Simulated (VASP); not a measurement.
Set up this calculation in VASP 6.6.1, as the native input.

* Task: electric field gradients
* Functional: PBE
* Potentials or basis: VASP PAW PBE potentials, release 64 (Hf_pv)
* Cutoff: 400 eV
* k mesh: 16 × 16 × 16
* Occupations: fermi-dirac, width 0.08 eV
* Spin: no spin polarisation
* Dipole correction: no
* Further INCAR settings: ALGO = Normal; EDIFF = 1e-08; NBANDS = 11

The structure of Hf lies in POSCAR:

```
Hf
1.0
   -1.7377007743      1.7377007743      1.7377007743
    1.7377007743     -1.7377007743      1.7377007743
    1.7377007743      1.7377007743     -1.7377007743
Hf
1
Direct
    0.0000000000      0.0000000000      0.0000000000
```

This isn't the form of Hf at room conditions, which is hcp.

One way to write it, as run:

INCAR

```
SYSTEM = Hf
  PREC = Accurate
  ENCUT = 400
  EDIFF = 1E-8
  ISMEAR = -1
  SIGMA = 0.08
  LREAL = .FALSE.
  LASPH = .TRUE.
  NELM = 120
  ALGO = Normal
  ISIF = 2
  LWAVE = .FALSE.
  LCHARG = .FALSE.
  GGA = PE
  LEFG = .TRUE.
  NBANDS = 11
  GGA_COMPAT = .FALSE.
```

KPOINTS

```
regular mesh
0
G
  16 16 16
  0 0 0
```

Potentials or basis: VASP PAW PBE potentials, release 64 (Hf_pv).

Launch:

```console
$ cat potpaw_PBE.64/Hf_pv/POTCAR > POTCAR
$ mpirun -np 1 vasp_std > vasp.out
```

Results of the run:

```yaml
Pressure: 6.4 GPa
Band_gap_on_the_k_mesh: zero (bands 5 and 6 overlap by 2.38 eV)
Largest_electric_field_gradient_by_atom: under 0.05 V/Å² on every atom
```

Caveat: the cell stands under pressure; spin-orbit coupling is left out, which moves the levels of the heavy elements.

Run time: 17 s on 1 thread of Intel Xeon 8481C (shared host), peak memory 0.14 GiB.
